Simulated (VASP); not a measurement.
# MnS (P6_3mc) in VASP: further runs, part 2 of 2

VASP 6.6.1. The steps go on from the part before.

**3. Single point, PBE, collinear spin, ferromagnetic start**

File INCAR:

```
SYSTEM = MnS
PREC = Accurate
ENCUT = 680
EDIFF = 1E-6
ISMEAR = -1
SIGMA = 0.05
LREAL = .False.
LASPH = .True.
NELM = 200
ALGO = Normal
ISIF = 2
LWAVE = .False.
LCHARG = .True.
ISPIN = 2
MAGMOM = 5 5 0 0
LORBIT = 11
NUPDOWN = 10.0
LMAXMIX = 4
GGA = PE
LELF = .True.
LVHAR = .True.
NBANDS = 33
GGA_COMPAT = .False.
```

File KPOINTS:

```
regular mesh
0
Gamma
  7 7 4
  0 0 0
```

File POSCAR:

```
MnS
1.0
    3.9535769233      0.0000000000      0.0000000000
   -1.9767884617      3.4238980514      0.0000000000
    0.0000000000      0.0000000000      6.3425288600
Mn S
2 2
Direct
    0.6666666667      0.3333333333      0.4988446700
    0.3333333333      0.6666666667      0.9988446700
    0.3333333333      0.6666666667      0.6261543000
    0.6666666667      0.3333333333      0.1261543000
```

Potentials or basis: VASP PAW PBE potentials, release 64 (Mn_sv, S).

Command:

```console
cat potpaw_PBE.64/Mn_sv/POTCAR potpaw_PBE.64/S/POTCAR > POTCAR
mpirun -np 1 vasp_std > vasp.out
```

OUTCAR:

```text
SYSTEM = MnS
   PREC = Accurate
   ENCUT = 680
   EDIFF = 1E-6
   ISMEAR = -1
   LREAL = .False.
   LASPH = .True.
   NELM = 200
   ISIF = 2
   ISPIN = 2
   LORBIT = 11
   NUPDOWN = 10.0
   GGA = PE

 ion  position               nearest neighbor table
   1  0.667  0.333  0.499-   4 2.36   3 2.42   3 2.42   3 2.42
   2  0.333  0.667  0.999-   3 2.36   4 2.42   4 2.42   4 2.42
   3  0.333  0.667  0.626-   2 2.36   1 2.42   1 2.42   1 2.42
   4  0.667  0.333  0.126-   1 2.36   2 2.42   2 2.42   2 2.42

  LATTYP: Found a hexagonal cell.
 ALAT       =     3.9535769233
 C/A-ratio  =     1.6042507792

  Lattice vectors:

 A1 = (   3.9535769233,   0.0000000000,   0.0000000000)
 A2 = (  -1.9767884617,   3.4238980514,   0.0000000000)
 A3 = (   0.0000000000,   0.0000000000,   6.3425288600)

Analysis of symmetry for initial positions (statically):
=====================================================================
 Subroutine PRICEL returns:
 Original cell was already a primitive cell.

 Routine SETGRP: Setting up the symmetry group for a
 hexagonal supercell.

 Subroutine GETGRP returns: Found 12 space group operations
 (whereof  6 operations were pure point group operations)
 out of a pool of 24 trial point group operations.

The static configuration has the point symmetry C_3v.
 The point group associated with its full space group is C_6v.

Analysis of symmetry for dynamics (positions and initial velocities):
=====================================================================
 Subroutine PRICEL returns:
 Original cell was already a primitive cell.

 Routine SETGRP: Setting up the symmetry group for a
 hexagonal supercell.

 Subroutine GETGRP returns: Found 12 space group operations
 (whereof  6 operations were pure point group operations)
 out of a pool of 24 trial point group operations.

The dynamic configuration has the point symmetry C_3v.
 The point group associated with its full space group is C_6v.

Analysis of structural, dynamic, and magnetic symmetry:
=====================================================================
 Subroutine PRICEL returns:
 Original cell was already a primitive cell.

 Routine SETGRP: Setting up the symmetry group for a
 hexagonal supercell.

 Subroutine GETGRP returns: Found 12 space group operations
 (whereof  6 operations were pure point group operations)
 out of a pool of 24 trial point group operations.

The overall configuration has the point symmetry C_3v.
 The point group associated with its full space group is C_6v.

 Subroutine INISYM returns: Found 12 space group operations
 (whereof  6 operations are pure point group operations),
 and found     1 'primitive' translations

----------------------------------------------------------------------------------------

                                     Primitive cell

  volume of cell :      85.8566

  direct lattice vectors                    reciprocal lattice vectors
     3.953576923  0.000000000  0.000000000     0.252935511  0.146032385  0.000000000
    -1.976788462  3.423898051  0.000000000     0.000000000  0.292064771  0.000000000
     0.000000000  0.000000000  6.342528860     0.000000000  0.000000000  0.157665818

  length of vectors
     3.953576923  3.953576923  6.342528860     0.292064771  0.292064771  0.157665818

[... 83 lines left out ...]
   EDIFF  = 0.1E-05   stopping-criterion for ELM
   LREAL  =      F    real-space projection
   EDIFFG = 0.1E-04   stopping-criterion for IOM
   NSW    =      0    number of steps for IOM
   IBRION =     -1    ionic relax: 0-MD 1-quasi-New 2-CG
   NFREE  =      0    steps in history (QN), initial steepest desc. (CG)
   ISIF   =      2    stress and relaxation
   ISYM   =      2    0-nonsym 1-usesym 2-fastsym
   POTIM  = 0.5000    time-step for ionic-motion
   TEBEG  =    0.0;   TEEND  =   0.0 temperature during run
   PSTRESS=    0.0 pullay stress
   NELECT =      42.0000    total number of electrons
   NUPDOWN=      10.0000    fix difference up-down
   EMIN   =  10.00;   EMAX   =-10.00  energy-range for DOS
   EFERMI =   0.00;   METHOD = LEGACY
   ISMEAR =    -1;   SIGMA  =   0.05  broadening in eV -4-tet -1-fermi 0-gaus
   EFERMI_NEDOS =   21; number of points for ismear=-14 and -15
   IALGO  =     38    algorithm
   IMIX   =      4    mixing-type and parameters
     AMIX     =   0.40;   BMIX     =  1.00
     AMIX_MAG =   1.60;   BMIX_MAG =  1.00
  volume/ion in A,a.u.               =      21.46       144.85
  Fermi-wavevector in a.u.,A,eV,Ry     =   1.289932  2.437618 22.639063  1.663924
  Thomas-Fermi vector in A             =   2.421794
   LORBIT       =     11    0 simple, 1 ext, 2 COOP (PROOUT), +10 PAW based schemes
   GGA     = PE    functional components
   LHFCALC =     F    Hartree Fock is set to
   AEXX    =    0.0000 exact exchange contribution
   IVDW    =     0    specifies the selected vdW correction
   LEPSILON=     F    determine dielectric tensor
   LRPA    =     F    only Hartree local field effects (RPA)
 spin polarized calculation
  energy-cutoff  :      680.00
  volume of cell :       85.86
 maximum number of plane-waves:      3495
 NGX is ok and might be reduce to    36

 number of electron      42.0000000 magnetization      10.0000000

 number of electron      41.9999987 magnetization       9.9999994

 Free energy of the ion-electron system (eV)
  ---------------------------------------------------
  ext. energy  EPLUGINS =         0.00000000
  ---------------------------------------------------
  free energy    TOTEN  =       -28.27887409 eV

  energy without entropy =      -28.27887213  energy(sigma->0) =      -28.27887311

 E-fermi :   3.7414     XC(G=0):  -9.4270

 val. band max:        5.9073636778   @ k =   0.0000   0.0000   0.0000
 cond. band min:       5.6796475817   @ k =   0.4286   0.0000   0.0000
 fundamental gap:     -0.2277160961
 Fermi energy:         6.3470096578

 spin component 1

 k-point     1 :       0.0000    0.0000    0.0000
  band No.  band energies     occupation
      1     -76.3739      1.00000
      2     -76.3737      1.00000
      3     -45.1242      1.00000
      4     -45.1242      1.00000
      5     -45.1236      1.00000
      6     -45.1236      1.00000
[... 853 lines left out ...]
     32      11.8761      0.00000
     33      13.6599      0.00000
 Fermi energy:         3.7413908853

 spin component 2

 k-point     1 :       0.0000    0.0000    0.0000
  band No.  band energies     occupation
      1     -71.6596      1.00000
      2     -71.6594      1.00000
      3     -40.4968      1.00000
      4     -40.4937      1.00000
      5     -40.4937      1.00000
      6     -40.4929      1.00000
[... 853 lines left out ...]
     32      13.0526      0.00000
     33      14.5615      0.00000

------------------------ aborting loop because EDIFF is reached ----------------------------------------

  FORCE on cell =-STRESS in cart. coord.  units (eV):
  Direction    XX          YY          ZZ          XY          YZ          ZX
  --------------------------------------------------------------------------------------
  -------------------------------------------------------------------------------------
  Total        1.2429788      1.2429788      2.6014294     -0.0000000     -0.0000000      0.0000000
  in kB       23.1953452     23.1953452     48.5455194     -0.0000000     -0.0000000      0.0000000
  external PRESSURE =      31.6454032 kB  Pullay stress =       0.0000000 kB

 VOLUME and BASIS-vectors are now :
 -----------------------------------------------------------------------------
  energy-cutoff  :      680.00
  volume of cell :       85.86
      direct lattice vectors                 reciprocal lattice vectors
     3.953576923  0.000000000  0.000000000     0.252935511  0.146032385  0.000000000
    -1.976788462  3.423898051  0.000000000     0.000000000  0.292064771  0.000000000
     0.000000000  0.000000000  6.342528860     0.000000000  0.000000000  0.157665818

 POSITION                                       TOTAL-FORCE (eV/Angst)
 -----------------------------------------------------------------------------------
      1.97679      1.14130      3.16394        -0.000000      0.000000      0.283194
     -0.00000      2.28260      6.33520         0.000000     -0.000000      0.283194
     -0.00000      2.28260      3.97140        -0.000000     -0.000000     -0.283194
      1.97679      1.14130      0.80014        -0.000000      0.000000     -0.283194
 -----------------------------------------------------------------------------------
    total drift:                               -0.000001      0.000001     -0.000056

  FREE ENERGIE OF THE ION-ELECTRON SYSTEM (eV)
  ---------------------------------------------------
  free  energy   TOTEN  =       -28.2788740931 eV

  energy  without entropy=      -28.2788721344  energy(sigma->0) =      -28.27887311

 total charge

# of ion       s       p       d       tot
------------------------------------------
    1        2.156   6.029   4.616  12.801
    2        2.156   6.029   4.616  12.801
    3        1.313   2.467   0.000   3.780
    4        1.313   2.467   0.000   3.780
--------------------------------------------------
tot          6.939  16.991   9.232  33.162

 magnetization (x)

# of ion       s       p       d       tot
------------------------------------------
    1        0.035   0.031   4.069   4.135
    2        0.035   0.031   4.069   4.135
    3        0.012   0.094   0.000   0.106
    4        0.012   0.094   0.000   0.106
--------------------------------------------------
tot          0.095   0.250   8.138   8.483
```

Wall time 5.6 min (1 thread of AMD EPYC 7R43 (Zen 3), shared host); peak memory 0.34 GiB.

Results:

| Item | Value |
| --- | --- |
| Free energy | -28.2789 eV |
| Pressure | 3.2 GPa |
| Largest force | 0.283 eV/Å |
| Net moment | 10.00 μB per cell |
| Site moments | Mn +4.13; S +0.11 μB |
| Valence electrons inside the program's atomic spheres | Mn 12.80; S 3.78 |

Forces on the atoms (eV/Å):
```
Mn   0.000  0.000  0.283
Mn   0.000  0.000  0.283
S    0.000  0.000 -0.283
S    0.000  0.000 -0.283
```

Stress tensor (GPa, compression positive):
```
2.32 0.00 0.00
0.00 2.32 0.00
0.00 0.00 4.85
```

Caveat: the cell stands under pressure; the total moment is fixed, so each spin has its own Fermi level and the state may be an excited one; the run started ferromagnetic, and an antiferromagnetic order may lie lower in energy.

**4. Single point, PBE0, collinear spin, ferromagnetic start**

POSCAR is that of step 3.

File INCAR.step1:

```
SYSTEM = MnS
  PREC = Accurate
  ENCUT = 400
  EDIFF = 1E-5
  ISMEAR = -1
  SIGMA = 0.05
  LREAL = .False.
  LASPH = .True.
  NELM = 200
  ALGO = Normal
  ISIF = 2
  LWAVE = .True.
  ISPIN = 2
  MAGMOM = 4 4 0 0
  LORBIT = 11
  LMAXMIX = 4
  NBANDS = 31
  GGA = PE
  GGA_COMPAT = .False.
```

File INCAR.step2:

```
SYSTEM = MnS
  PREC = Accurate
  ENCUT = 400
  EDIFF = 1E-6
  ISMEAR = -1
  SIGMA = 0.05
  LREAL = .False.
  LASPH = .True.
  NELM = 200
  ALGO = Normal
  ISIF = 2
  LWAVE = .False.
  LCHARG = .True.
  ISPIN = 2
  MAGMOM = 4 4 0 0
  LORBIT = 11
  LMAXMIX = 4
  GGA = PE
  LHFCALC = .True.
  AEXX = 0.25
  PRECFOCK = Normal
  LELF = .True.
  LVHAR = .True.
  NBANDS = 31
  ISTART = 1
  GGA_COMPAT = .False.
```

File KPOINTS:

```
Automatic mesh
0
Gamma
  4 4 2
  0 0 0
```

Potentials or basis: VASP PAW PBE potentials, release 64 (Mn_pv, S).

Command:

```console
cat potpaw_PBE.64/Mn_pv/POTCAR potpaw_PBE.64/S/POTCAR > POTCAR
cp INCAR.step1 INCAR
mpirun -np 1 vasp_std > vasp.out
cp INCAR.step2 INCAR
mpirun -np 1 vasp_std > vasp.out
```

Run time: 47 min. Hardware: 1 thread of Intel Xeon 8259CL, shared host; peak memory 0.23 GiB.

It converged, with:

- Free energy: -44.3545 eV
- Pressure: 4.3 GPa
- Largest force: 0.333 eV/Å
- Band gap on the k mesh: 2.76 eV (least direct gap 3.01 eV)
- Net moment: 10.00 μB per cell
- Site moments: Mn +4.52; S +0.06 μB
- Valence electrons inside the program's atomic spheres: Mn 11.37; S 3.82

Forces on the atoms (eV/Å):
```
Mn   0.000  0.000  0.333
Mn   0.000  0.000  0.333
S    0.000  0.000 -0.333
S    0.000  0.000 -0.333
```

Stress tensor (GPa, compression positive):
```
3.37 0.00 0.00
0.00 3.37 0.00
0.00 0.00 6.09
```

Levels at points of the mesh, in eV from the valence-band top:
Spin up:
```csv
k point,band 21,band 22,band 23,band 24,band 25,band 26,band 27,band 28
"(0.00, 0.00, 0.00)",-1.20,-0.04,0.00,0.00,3.01,4.66,7.74,7.74
"(0.50, 0.00, 0.00)",-3.41,-2.90,-1.72,-1.07,5.24,5.65,6.14,8.18
"(0.00, 0.00, 0.50)",-0.62,-0.62,-0.62,-0.62,4.65,4.65,7.83,7.83
"(0.50, 0.00, 0.50)",-1.97,-1.97,-1.80,-1.80,4.85,4.85,7.04,7.04
```
Spin down:
| k point | band 12 | band 13 | band 14 | band 15 | band 16 | band 17 |
| --- | --- | --- | --- | --- | --- | --- |
| (0.00, 0.00, 0.00) | -3.11 | -3.08 | -3.08 | 3.73 | 3.73 | 3.83 |
| (0.50, 0.00, 0.00) | -3.43 | -3.41 | -3.09 | 2.76 | 3.09 | 3.78 |
| (0.00, 0.00, 0.50) | -3.12 | -3.12 | -3.12 | 4.23 | 4.23 | 4.23 |
| (0.50, 0.00, 0.50) | -3.35 | -3.26 | -3.26 | 3.33 | 3.33 | 4.06 |

Caveat: the k points lie up to 0.50 Å⁻¹ apart; the PAW data sets were made with another functional, which shifts forces and pressure a little; the run started ferromagnetic, and an antiferromagnetic order may lie lower in energy. A k mesh can miss the band edges.

**5. Single point, PBEsol, collinear spin, ferromagnetic start**

File INCAR:

```
PREC = Accurate
ENCUT = 680
EDIFF = 1E-6
ISMEAR = -1
SIGMA = 0.05
LREAL = F
LASPH = T
NELM = 200
ALGO = Normal
ISIF = 2
LWAVE = F
LCHARG = F
ISPIN = 2
MAGMOM = 6 6 0 0
LORBIT = 11
NUPDOWN = 12.0
LMAXMIX = 4
GGA = PS
NBANDS = 33
GGA_COMPAT = F
```

File KPOINTS:

```
regular mesh
0
Gamma
  7 7 4
```

POSCAR is that of step 4.

Potentials or basis: VASP PAW PBE potentials, release 64 (Mn_sv, S).

Command:

```console
cat potpaw_PBE.64/Mn_sv/POTCAR potpaw_PBE.64/S/POTCAR > POTCAR
mpirun -np 1 vasp_std > vasp.out
```

Wall time 3.5 min (1 thread of Intel Xeon Platinum 8259CL at 2.50GHz (Skylake/Cascade Lake), shared host); peak memory 0.37 GiB.

The run converged. Its results:

| Quantity | Value |
| --- | --- |
| Free energy | -23.5520 eV |
| Pressure | 10.5 GPa |
| Largest force | 0.296 eV/Å |
| Net moment | 12.00 μB per cell |
| Site moments | Mn +4.26; S +0.42 μB |
| Valence electrons inside the program's atomic spheres | Mn 12.78; S 3.69 |

Forces on the atoms (eV/Å):
```
Mn   0.000  0.000  0.296
Mn   0.000  0.000  0.296
S    0.000  0.000 -0.296
S    0.000  0.000 -0.296
```

Stress tensor (GPa, compression positive):
```
 9.79  0.00  0.00
 0.00  9.79  0.00
 0.00  0.00 11.83
```

Caveat: the cell stands under pressure; the PAW data sets were made with another functional, which shifts forces and pressure a little; the total moment is fixed, so each spin has its own Fermi level and the state may be an excited one; the run started ferromagnetic, and an antiferromagnetic order may lie lower in energy.

**6. Summary**

| level | potentials or basis | fixed moment (μB) | k mesh | cutoff (eV) | grid for exact exchange (PRECFOCK) | share of exact exchange | pressure (GPa) | moment (μB) | largest force (eV/Å) |
| --- | --- | --- | --- | --- | --- | --- | --- | --- | --- |
| PBE | VASP PAW PBE potentials, release 64 (Mn_sv, S) | 12.0 | 7 × 7 × 4 | 680 | - | - | 13.4 | 12.00 | 0.30 |
| PBE | VASP PAW PBE potentials, release 64 (Mn_sv, S) | 10.0 | 7 × 7 × 4 | 680 | - | - | 3.2 | 10.00 | 0.28 |
| PBE0 | VASP PAW PBE potentials, release 64 (Mn_pv, S) | - | 4 × 4 × 2 | 400 | Normal | 0.25 | 4.3 | 10.00 | 0.33 |
| PBEsol | VASP PAW PBE potentials, release 64 (Mn_sv, S) | 12.0 | 7 × 7 × 4 | 680 | - | - | 10.5 | 12.00 | 0.30 |

Alike in all rows: task single point; spin collinear, ferromagnetic start; cell as given; smearing fermi-dirac 0.05 eV.

Caveats: some runs use coarse meshes; the run started ferromagnetic, and an antiferromagnetic order may lie lower in energy; the cell stands under pressure (at least some runs); the total moment is fixed, so each spin has its own Fermi level and the state may be an excited one (at least some runs); the PAW data sets were made with another functional, which shifts forces and pressure a little (at least some runs).

Total energies depend on the potentials used, so only differences within one code and one set of settings carry meaning.
